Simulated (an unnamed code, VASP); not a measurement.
**One calculation of SiSn5, two programs**

The input INCAR:

```
SYSTEM = SiSn5
ALGO     = Normal         ! electronic algorithm
EDIFF    = 1E-6           ! SCF threshold, eV
EDIFFG   = -0.04          ! ionic threshold
ENCUT    = 600            ! plane-wave cutoff, eV
GGA      = PE             ! functional
IBRION   = 2              ! ionic algorithm
ISIF     = 3              ! what is computed and relaxed
ISMEAR   = 0              ! smearing method
LASPH    = .True.         ! aspherical terms in the spheres
LCHARG   = .False.        ! write CHGCAR
LREAL    = .False.        ! projectors in reciprocal space
LWAVE    = .False.        ! write WAVECAR
NELM     = 80             ! most SCF steps
NSW      = 90             ! ionic steps
PREC     = Accurate       ! precision mode
SIGMA    = 0.1            ! smearing width, eV
```

KPOINTS

```
k-points
0
Gamma
  3 3 4
  0 0 0
```

File POSCAR:

```
SiSn5
1.0
    6.3215325900      0.0000000000      0.0000000000
   -3.1607662900      5.4746078100      0.0000000000
    0.0000000000      0.0000000000      4.8630260000
Si Sn
1 5
Direct
    0.0000000000      0.0000000000      0.5000000000
    0.3333333300      0.6666666700      0.5000000000
    0.6666666700      0.3333333300      0.5000000000
    0.5000000000      0.0000000000      0.5000000000
    0.0000000000      0.5000000000      0.5000000000
    0.5000000000      0.5000000000      0.5000000000
```

Input for the unnamed code:

```yaml
crystal:
  lattice:
    - [6.32153259, 0.0, 0.0]
    - [-3.16076629, 5.47460781, 0.0]
    - [0.0, 0.0, 4.863026]
  atoms:
    - { symbol: Si, position: [0.0, 0.0, 0.5] }
    - { symbol: Sn, position: [0.33333333, 0.66666667, 0.5] }
    - { symbol: Sn, position: [0.66666667, 0.33333333, 0.5] }
    - { symbol: Sn, position: [0.5, 0.0, 0.5] }
    - { symbol: Sn, position: [0.0, 0.5, 0.5] }
    - { symbol: Sn, position: [0.5, 0.5, 0.5] }
basis:
  ecutwfc: 420
kpoints:
  mp_grid: { grid: [3, 3, 4] }
hamiltonian:
  xc: pbe
scf:
  occupations: { method: gaussian, width: 0.1 }
  lower_state_search: "off"
output:
  forces: true
  stress: true
  eigenvalues: true
relax:
  adjacent_minimum: "off"
  f_tol: 0.04
  max_steps: 70
  cell: { stress_tol: 0.4 }
```

Alike in both runs: task relaxation of cell and atoms; functional PBE; k mesh 3 × 3 × 4; occupations gaussian, width 0.1 eV; no spin polarisation.

|  | VASP | unnamed code |
| --- | --- | --- |
| version | VASP 6.6.1 | unnamed code |
| potentials or method | VASP PAW PBE potentials, release 64 (Si, Sn_d), cutoff 600 eV | scalar-relativistic, plane waves, PAW |
| valence electrons in the cell | 74 | 74 |

```tsv
	VASP	unnamed code	unnamed code less VASP
gap on the k mesh at the Fermi level, each at its own relaxed structure (eV)	none	none	-
relaxed volume (Å³/atom)	43.25	44.21	+0.961
relaxed cell length with the largest relative difference (Å)	10.354	10.467	+0.1126
```

A gap of «none» marks a metal or a gap that the smearing closes.

The k mesh is coarse, so the values compare programs but aren't converged. Noted on VASP's run: the volume moved by over 15 %.

How long it took:

- unnamed code: 126 s of wall time on 1 thread of an Arm Neoverse V2, started by `dft run input.yaml --threads 1 --pin off --max-ram 2560MiB --backend cpu --events-out ev --progress --plain --runs-dir out`.

Each time is that of a single run on a host shared with other jobs, which can slow it. The unnamed code's time covers its whole relaxation, of 27 steps. The unnamed code was a development build. These times show the scale of the cost.
